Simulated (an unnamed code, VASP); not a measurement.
**In3Se in VASP and in the unnamed code**

```xyz
4
Lattice="4.3173 0.0000 0.0000 0.0000 4.3173 0.0000 0.0000 0.0000 5.1808" Properties=species:S:1:pos:R:3 pbc="T T T"
In    0.0000    2.1587    2.5904
In    2.1587    0.0000    2.5904
In    2.1587    2.1587    0.0000
Se    0.0000    0.0000    0.0000
```

Alike in both runs: task single point; functional PBEsol; dispersion D3(BJ); k mesh 12 × 12 × 12; occupations gaussian, width 0.15 eV; no spin polarisation.

|  | VASP | unnamed code |
| --- | --- | --- |
| version | VASP 6.6.1 | unnamed code |
| potentials or method | VASP PAW PBE potentials, release 64 (In_d, Se) | scalar-relativistic, plane waves, PAW |
| plane-wave cutoff (eV) | 520 | 420 |
| valence electrons in the cell | 45 | 55 |

```tsv
	VASP	unnamed code	unnamed code less VASP
gap on the k mesh at the Fermi level (eV)	none	none	-
pressure (GPa)	-0.1	-0.1	0.00
traceless stress, the component that is largest in VASP (GPa)	-1.54	-1.53	+0.009
```

VASP's potentials were made for PBE, not for PBEsol. A gap of «none» marks a metal or a gap that the smearing closes. VASP's potentials hold 45 valence electrons a cell and the unnamed code's 55, so a difference there can come from the potentials and not from the codes.

Time and hardware:

- unnamed code: 20 s of wall time on 1 thread of an Intel Xeon 6975P-C (Granite Rapids), started by `dft run input.yaml --threads 1 --pin off --max-ram 2560MiB --backend cpu --events-out ev --progress --plain --runs-dir out`.

Each time is that of a single run on a host shared with other jobs, which can slow it. A time includes anything else that the run computed. The unnamed code was a development build. These times show the scale of the cost.
